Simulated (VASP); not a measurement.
# RaSi2 (P-3m1) in VASP: further runs

RaSi2 is run at these levels: PBEsol; tasks: single point, relaxation of shape and atoms at fixed volume.

Everything below comes from runs of VASP 6.6.1. Logs are shortened: lines on timing, memory, paths and dates and some standing lists are left out, and cuts for length are marked.

## (1) The cell of the first run

It takes space group P-3m1 (No. 164, trigonal). The conventional cell has a = 4.056 Å, b = 4.056 Å, c = 5.467 Å, α = 90.00°, β = 90.00°, γ = 120.00°. Within 4.4 Å of Ra (site symmetry -3m) lie 12 Si at 3.36 to 3.85 Å and 6 Ra at 4.06 Å. Si (site symmetry 3m) has 3 Si at 2.43 Å within 3.2 Å.

## (2) Single point, PBEsol

File INCAR:

```
SYSTEM = RaSi2
ALGO = Normal
EDIFF = 1E-6
ENCUT = 520
GGA = PS
ISIF = 2
ISMEAR = 0
LASPH = .True.
LCHARG = .True.
LELF = .True.
LREAL = .False.
LVHAR = .True.
LWAVE = .False.
NBANDS = 16
NELM = 100
PREC = Accurate
SIGMA = 0.05
```

File KPOINTS:

```
k-points
0
Gamma
  10 10 6
  0 0 0
```

File POSCAR:

```
RaSi2
1.0
    4.0558104212      0.0000000000      0.0000000000
   -2.0279052106      3.5124348577      0.0000000000
    0.0000000000      0.0000000000      5.4670659549
Ra Si
1 2
Direct
    0.0000000000      0.0000000000      0.0000000000
    0.3333333333      0.6666666667      0.4413661350
    0.6666666667      0.3333333333      0.5586338650
```

Potentials or basis: VASP PAW PBE potentials, release 64 (Ra_sv, Si).

The run is started by

```bash
cat potpaw_PBE.64/Ra_sv/POTCAR potpaw_PBE.64/Si/POTCAR > POTCAR
mpirun -np 1 vasp_std > vasp.out
```

OUTCAR:

```text
SYSTEM = RaSi2
   EDIFF = 1E-6
   ENCUT = 520
   GGA = PS
   ISIF = 2
   ISMEAR = 0
   LASPH = .True.
   LREAL = .False.
   NELM = 100
   PREC = Accurate

 ion  position               nearest neighbor table
   1  0.000  0.000  0.000-   2 3.36   3 3.36   3 3.36   2 3.36   3 3.36   2 3.36
   2  0.333  0.667  0.441-   3 2.43   3 2.43   3 2.43   1 3.36   1 3.36   1 3.36
   3  0.667  0.333  0.559-   2 2.43   2 2.43   2 2.43   1 3.36   1 3.36   1 3.36

  LATTYP: Found a hexagonal cell.
 ALAT       =     4.0558104212
 C/A-ratio  =     1.3479589495

  Lattice vectors:

 A1 = (   4.0558104212,   0.0000000000,   0.0000000000)
 A2 = (  -2.0279052106,   3.5124348577,   0.0000000000)
 A3 = (   0.0000000000,   0.0000000000,   5.4670659549)

Analysis of symmetry for initial positions (statically):
=====================================================================
 Subroutine PRICEL returns:
 Original cell was already a primitive cell.

 Routine SETGRP: Setting up the symmetry group for a
 hexagonal supercell.

 Subroutine GETGRP returns: Found 12 space group operations
 (whereof 12 operations were pure point group operations)
 out of a pool of 24 trial point group operations.

The static configuration has the point symmetry D_3d.

Analysis of symmetry for dynamics (positions and initial velocities):
=====================================================================
 Subroutine PRICEL returns:
 Original cell was already a primitive cell.

 Routine SETGRP: Setting up the symmetry group for a
 hexagonal supercell.

 Subroutine GETGRP returns: Found 12 space group operations
 (whereof 12 operations were pure point group operations)
 out of a pool of 24 trial point group operations.

The dynamic configuration has the point symmetry D_3d.

 Subroutine INISYM returns: Found 12 space group operations
 (whereof 12 operations are pure point group operations),
 and found     1 'primitive' translations

----------------------------------------------------------------------------------------

                                     Primitive cell

  volume of cell :      77.8826

  direct lattice vectors                    reciprocal lattice vectors
     4.055810421  0.000000000  0.000000000     0.246559848  0.142351394  0.000000000
    -2.027905211  3.512434858  0.000000000     0.000000000  0.284702789  0.000000000
     0.000000000  0.000000000  5.467065955     0.000000000  0.000000000  0.182913469

[... 80 lines left out ...]
   LNONCOLLINEAR =      F non collinear calculations
   LSORBIT =      F    spin-orbit coupling
   LASPH  =      T    aspherical Exc in radial PAW
   ENCUT  =  520.0 eV  38.22 Ry    6.18 a.u.   7.54  7.54 10.17*2*pi/ulx,y,z
   NELM   =    100;   NELMIN=  2; NELMDL= -5     # of ELM steps
   EDIFF  = 0.1E-05   stopping-criterion for ELM
   LREAL  =      F    real-space projection
   EDIFFG = 0.1E-04   stopping-criterion for IOM
   NSW    =      0    number of steps for IOM
   IBRION =     -1    ionic relax: 0-MD 1-quasi-New 2-CG
   NFREE  =      0    steps in history (QN), initial steepest desc. (CG)
   ISIF   =      2    stress and relaxation
   ISYM   =      2    0-nonsym 1-usesym 2-fastsym
   POTIM  = 0.5000    time-step for ionic-motion
   TEBEG  =    0.0;   TEEND  =   0.0 temperature during run
   PSTRESS=    0.0 pullay stress
   NELECT =      18.0000    total number of electrons
   NUPDOWN=      -1.0000    fix difference up-down
   EMIN   =  10.00;   EMAX   =-10.00  energy-range for DOS
[... 5 lines left out ...]
     AMIX     =   0.40;   BMIX     =  1.00
     AMIX_MAG =   1.60;   BMIX_MAG =  1.00
  volume/ion in A,a.u.               =      25.96       175.19
  Fermi-wavevector in a.u.,A,eV,Ry     =   1.004660  1.898531 13.732916  1.009341
  Thomas-Fermi vector in A             =   2.137290
   LORBIT       =      0    0 simple, 1 ext, 2 COOP (PROOUT), +10 PAW based schemes
   GGA     = PS    functional components
   LHFCALC =     F    Hartree Fock is set to
   AEXX    =    0.0000 exact exchange contribution
   IVDW    =     0    specifies the selected vdW correction
   LEPSILON=     F    determine dielectric tensor
   LRPA    =     F    only Hartree local field effects (RPA)
 non-spin polarized calculation
 Gauss-broadening in eV      SIGMA  =   0.05
  energy-cutoff  :      520.00
  volume of cell :       77.88
 maximum number of plane-waves:      2123
   NGX = 15   NGY = 15   NGZ = 21

 number of electron      17.9999998 magnetization

 Free energy of the ion-electron system (eV)
  ---------------------------------------------------
  ext. energy  EPLUGINS =         0.00000000
  ---------------------------------------------------
  free energy    TOTEN  =       -13.95268441 eV

  energy without entropy =      -13.95094467  energy(sigma->0) =      -13.95181454

 E-fermi :   6.1105     XC(G=0):  -9.8641

 val. band max:        6.1032384590   @ k =   0.0000   0.0000   0.3333
 cond. band min:       6.1264964888   @ k =   0.1000   0.1000   0.3333
 fundamental gap:      0.0232580298
 Fermi energy:         6.1104886669

 k-point     1 :       0.0000    0.0000    0.0000
  band No.  band energies     occupation
      1     -23.6984      2.00000
      2      -5.9337      2.00000
      3      -4.9320      2.00000
      4      -4.9297      2.00000
      5      -4.9297      2.00000
      6       3.4595      2.00000
[... 433 lines left out ...]
      3      -5.5875      2.00000
      4      -5.2679      2.00000
      5      -2.5709      2.00000
      6      -1.2942      2.00000
[... 8 lines left out ...]
     15      13.0200      0.00000
     16      13.2162      0.00000

 [... further k-points ...]

------------------------ aborting loop because EDIFF is reached ----------------------------------------

  FORCE on cell =-STRESS in cart. coord.  units (eV):
  Direction    XX          YY          ZZ          XY          YZ          ZX
  --------------------------------------------------------------------------------------
  -------------------------------------------------------------------------------------
  Total        0.0184922      0.0184922      0.0046984      0.0000000     -0.0000000      0.0000000
  in kB        0.3804167      0.3804167      0.0966538      0.0000000     -0.0000000      0.0000000
  external PRESSURE =       0.2858290 kB  Pullay stress =       0.0000000 kB

 VOLUME and BASIS-vectors are now :
 -----------------------------------------------------------------------------
  energy-cutoff  :      520.00
  volume of cell :       77.88
      direct lattice vectors                 reciprocal lattice vectors
     4.055810421  0.000000000  0.000000000     0.246559848  0.142351394  0.000000000
    -2.027905211  3.512434858  0.000000000     0.000000000  0.284702789  0.000000000
     0.000000000  0.000000000  5.467065955     0.000000000  0.000000000  0.182913469

 POSITION                                       TOTAL-FORCE (eV/Angst)
 -----------------------------------------------------------------------------------
      0.00000      0.00000      0.00000        -0.000000      0.000000      0.000000
     -0.00000      2.34162      2.41298        -0.000000      0.000000     -0.001072
      2.02791      1.17081      3.05409         0.000000      0.000000      0.001072
 -----------------------------------------------------------------------------------
    total drift:                                0.000000     -0.000000      0.000000

  FREE ENERGIE OF THE ION-ELECTRON SYSTEM (eV)
  ---------------------------------------------------
  free  energy   TOTEN  =       -13.9526844093 eV

  energy  without entropy=      -13.9509446671  energy(sigma->0) =      -13.95181454
```

stdout:

```text
POSCAR found type information on POSCAR RaSi
 POSCAR found :  2 types and       3 ions
 scaLAPACK will be used
 -----------------------------------------------------------------------------
|                                                                             |
|                                                                             |
|     You enforced a specific xc type in the INCAR file but a different       |
|     I HOPE YOU KNOW WHAT YOU ARE DOING!                                     |
|                                                                             |
 -----------------------------------------------------------------------------

 LDA part: xc-table for (Slater+PW92), standard interpolation
 POSCAR, INCAR and KPOINTS ok, starting setup
 FFT: planning ... GRIDC
 FFT: planning ... GRID_SOFT
 FFT: planning ... GRID
 WAVECAR not read
 entering main loop
```

Wall time 49 s (1 thread of Intel Xeon Platinum 8488C (Sapphire Rapids), shared host); peak memory 0.25 GiB.

What came out:

```
Free energy            : -13.9527 eV
Pressure               : 0.0 GPa
Band gap on the k mesh : zero (bands 9 and 10 overlap by 0.98 eV)
```

Caveat: the PAW data sets were made with another functional, which shifts forces and pressure a little; spin-orbit coupling is left out, which moves the levels of the heavy elements.

## (3) Single point, PBEsol

This run uses another cell than the first one, of 30.79 Å³/atom.

File INCAR:

```
SYSTEM = RaSi2
ALGO     = Normal         ! electronic algorithm
EDIFF    = 1E-7           ! SCF threshold, eV
ENCUT    = 520            ! plane-wave cutoff, eV
GGA      = PS             ! functional
ISIF     = 2              ! what is computed and relaxed
ISMEAR   = 0              ! smearing method
LASPH    = .True.         ! aspherical terms in the spheres
LCHARG   = .False.        ! write CHGCAR
LREAL    = .False.        ! projectors in reciprocal space
LWAVE    = .False.        ! write WAVECAR
NBANDS   = 16             ! bands
NELM     = 100            ! most SCF steps
PREC     = Accurate       ! precision mode
SIGMA    = 0.05           ! smearing width, eV
```

File KPOINTS:

```
k-points
0
Gamma
  6 6 4
  0 0 0
```

File POSCAR:

```
RaSi2
1.0
    4.3265523125      0.0000000000      0.0000000000
   -2.1632761562      3.7469042134      0.0000000000
    0.0000000000      0.0000000000      5.6981803043
Ra Si
1 2
Direct
    0.0000000000      0.0000000000      0.0000000000
    0.3333333333      0.6666666667      0.4320000000
    0.6666666667      0.3333333333      0.5680000000
```

Potentials or basis: VASP PAW PBE potentials, release 64 (Ra_sv, Si).

The run is started by

```bash
cat potpaw_PBE.64/Ra_sv/POTCAR potpaw_PBE.64/Si/POTCAR > POTCAR
mpirun -np 1 vasp_std > vasp.out
```

Run time: 21 s. Hardware: 1 thread of Intel Xeon Platinum 8488C (Sapphire Rapids), shared host; peak memory 0.22 GiB.

It converged, with:

```
Free energy            : -13.6429 eV
Pressure               : -6.0 GPa
Largest force          : 0.138 eV/Å
Band gap on the k mesh : zero (bands 9 and 10 overlap by 0.35 eV)
```

Forces in eV/Å, atoms in the order of the input:
```
Ra   0.000  0.000  0.000
Si   0.000  0.000  0.138
Si   0.000  0.000 -0.138
```

Stress tensor (GPa, compression positive):
```
-6.32  0.00  0.00
 0.00 -6.32  0.00
 0.00  0.00 -5.49
```

Levels at points of the mesh, in eV from the Fermi level:
```csv
k point,band 6,band 7,band 8,band 9,band 10,band 11,band 12,band 13
"(0.00, 0.00, 0.00)",-3.08,-1.45,-1.45,-1.40,-0.23,1.92,1.92,3.26
"(0.50, 0.00, 0.00)",-6.91,-2.72,-2.30,-0.38,-0.16,0.83,2.28,3.68
"(0.00, 0.00, 0.50)",-4.66,-1.29,-1.29,-0.66,1.08,1.08,1.37,1.52
"(0.50, 0.00, 0.50)",-6.45,-2.60,-1.93,-1.59,0.63,2.27,2.43,4.01
```

Caveat: the cell stands under tension; the PAW data sets were made with another functional, which shifts forces and pressure a little; spin-orbit coupling is left out, which moves the levels of the heavy elements.

## (4) Single point, PBEsol

File INCAR:

```
PREC = Accurate
ENCUT = 520
EDIFF = 1E-7
ISMEAR = 0
SIGMA = 0.05
LREAL = F
LASPH = T
NELM = 100
ALGO = Normal
ISIF = 2
LWAVE = F
LCHARG = F
GGA = PS
NBANDS = 16
```

File KPOINTS:

```
regular mesh
0
Gamma
  10 10 6
```

File POSCAR:

```
RaSi2
1.0
    4.0583359985      0.0000000000      0.0000000000
   -2.0291679992      3.5146220718      0.0000000000
    0.0000000000      0.0000000000      5.4704703293
Ra Si
1 2
Direct
    0.0000000000      0.0000000000      0.0000000000
    0.3333333333      0.6666666667      0.4413661350
    0.6666666667      0.3333333333      0.5586338650
```

The run is started by

```bash
cat potpaw_PBE.64/Ra_sv/POTCAR potpaw_PBE.64/Si/POTCAR > POTCAR
mpirun -np 1 vasp_std > vasp.out
```

Run time: 61 s. Hardware: 1 thread of Intel Xeon Platinum 8488C (Sapphire Rapids), shared host; peak memory 0.26 GiB.

It converged, with:

* Free energy: -13.9527 eV
* Pressure: -0.1 GPa
* Largest force: 0.004 eV/Å
* Band gap on the k mesh: zero (bands 9 and 10 overlap by 0.98 eV)

Forces on the atoms (eV/Å):
```
Ra   0.000  0.000  0.000
Si   0.000  0.000 -0.004
Si   0.000  0.000  0.004
```

Levels at points of the mesh, in eV from the Fermi level:
```tsv
k point	band 6	band 7	band 8	band 9	band 10	band 11	band 12	band 13
(0.00, 0.00, 0.00)	-2.66	-1.81	-1.81	-1.50	0.16	1.91	1.91	3.63
(0.50, 0.00, 0.00)	-7.58	-3.21	-2.82	-0.84	-0.11	1.01	2.43	4.48
(0.00, 0.00, 0.50)	-4.93	-1.67	-1.67	0.21	1.06	1.06	1.06	1.83
(0.50, 0.00, 0.50)	-6.85	-3.19	-2.23	-1.49	0.45	2.26	2.40	4.55
```

Caveat: the PAW data sets were made with another functional, which shifts forces and pressure a little; spin-orbit coupling is left out, which moves the levels of the heavy elements.

## (5) Relaxation of shape and atoms at fixed volume, PBEsol

File INCAR:

```
SYSTEM = RaSi2
  ALGO = Normal
  EDIFF = 1E-6
  EDIFFG = -0.01
  ENCUT = 600
  GGA = PS
  IBRION = 2
  ISIF = 4
  ISMEAR = 0
  LASPH = .TRUE.
  LCHARG = .FALSE.
  LREAL = .FALSE.
  LWAVE = .FALSE.
  NELM = 100
  NSW = 60
  PREC = Accurate
  SIGMA = 0.05
```

File KPOINTS:

```
k-points
0
G
  10 10 6
  0 0 0
```

File POSCAR:

```
RaSi2
1.0
    4.0764828725      0.0000000000      0.0000000000
   -2.0382414362      3.5303377257      0.0000000000
    0.0000000000      0.0000000000      5.4218740371
Ra Si
1 2
Direct
    0.0000000000      0.0000000000      0.0000000000
    0.3333333333      0.6666666667      0.4438725232
    0.6666666667      0.3333333333      0.5561274768
```

The run is started by

```bash
cat potpaw_PBE.64/Ra_sv/POTCAR potpaw_PBE.64/Si/POTCAR > POTCAR
mpirun -np 1 vasp_std > vasp.out
```

It took 4.6 min on 1 thread of Intel Xeon Platinum 8488C (Sapphire Rapids), shared host; peak memory 0.33 GiB.

Results (log left out):

```yaml
Free_energy: -13.9522 eV
Energy_gained_by_relaxing: 0.5 meV/atom
Ionic_steps: 9
Pressure_after_relaxing: -0.1 GPa
Band_gap_on_the_k_mesh: zero (bands 9 and 10 overlap by 0.98 eV)
```

Step by step:
| step | energy change (eV) | largest force (eV/Å) | pressure (GPa) | volume (Å³) |
| --- | --- | --- | --- | --- |
| 1 | 0.0000 | 0.0117 | -0.18 | 78.03 |
| 2 | -0.0009 | 0.0229 | -0.16 | 78.03 |
| 3 | -0.0012 | 0.0329 | -0.10 | 78.03 |
| 4 | -0.0012 | 0.0344 | -0.12 | 78.03 |
| 5 | -0.0012 | 0.0337 | -0.15 | 78.03 |
| 6 | -0.0013 | 0.0285 | -0.13 | 78.03 |
| 7 | -0.0015 | 0.0134 | -0.07 | 78.03 |
| 8 | -0.0015 | 0.0169 | 0.01 | 78.03 |
| 9 | -0.0016 | 0.0001 | -0.08 | 78.03 |

Final structure:
```yaml
crystal:
  lattice:
    - [4.05884, 0.00000, 0.00000]
    - [-2.02942, 3.51506, 0.00000]
    - [0.00000, 0.00000, 5.46911]
  atoms:
    - { symbol: Ra, position: [0.00000, 0.00000, 0.00000] }
    - { symbol: Si, position: [0.33333, 0.66667, 0.44121] }
    - { symbol: Si, position: [0.66667, 0.33333, 0.55879] }
```

Levels at points of the mesh, in eV from the Fermi level:
```csv
k point,band 6,band 7,band 8,band 9,band 10,band 11,band 12,band 13
"(0.00, 0.00, 0.00)",-2.66,-1.81,-1.81,-1.50,0.16,1.91,1.91,3.63
"(0.50, 0.00, 0.00)",-7.57,-3.21,-2.81,-0.83,-0.11,1.01,2.43,4.48
"(0.00, 0.00, 0.50)",-4.93,-1.67,-1.67,0.21,1.06,1.06,1.06,1.83
"(0.50, 0.00, 0.50)",-6.85,-3.19,-2.23,-1.49,0.45,2.26,2.40,4.55
```

Caveat: the PAW data sets were made with another functional, which shifts forces and pressure a little; spin-orbit coupling is left out, which moves the levels of the heavy elements.

## (6) The runs side by side

| task | cell | k mesh | cutoff (eV) | gap on the mesh (eV) | pressure (GPa) |
| --- | --- | --- | --- | --- | --- |
| single point | a = 4.056, b = 4.056, c = 5.467 Å, angles 90.0, 90.0, 120.0°, 3 atoms, atomic positions A | 10 × 10 × 6 | 520 | none | 0.0 |
| single point | a = 4.327, b = 4.327, c = 5.698 Å, angles 90.0, 90.0, 120.0°, 3 atoms, atomic positions B | 6 × 6 × 4 | 520 | none | -6.0 |
| single point | a = 4.058, b = 4.058, c = 5.470 Å, angles 90.0, 90.0, 120.0°, 3 atoms, atomic positions A | 10 × 10 × 6 | 520 | none | -0.1 |
| relaxation of shape and atoms at fixed volume | relaxed from a = 4.076, b = 4.076, c = 5.422 Å, angles 90.0, 90.0, 120.0°, 3 atoms, atomic positions C | 10 × 10 × 6 | 600 | none | -0.1 |

Alike in all rows: level PBEsol; potentials or basis VASP PAW PBE potentials, release 64 (Ra_sv, Si); no spin polarisation; smearing gaussian 0.05 eV.

Caveats: the PAW data sets were made with another functional, which shifts forces and pressure a little; spin-orbit coupling is left out, which moves the levels of the heavy elements; the cell stands under tension (at least some runs).

Total energies depend on the potentials used, so only differences within one code and one set of settings carry meaning.

The gap in the log of VASP goes by the Fermi energy; the results here count the filled bands.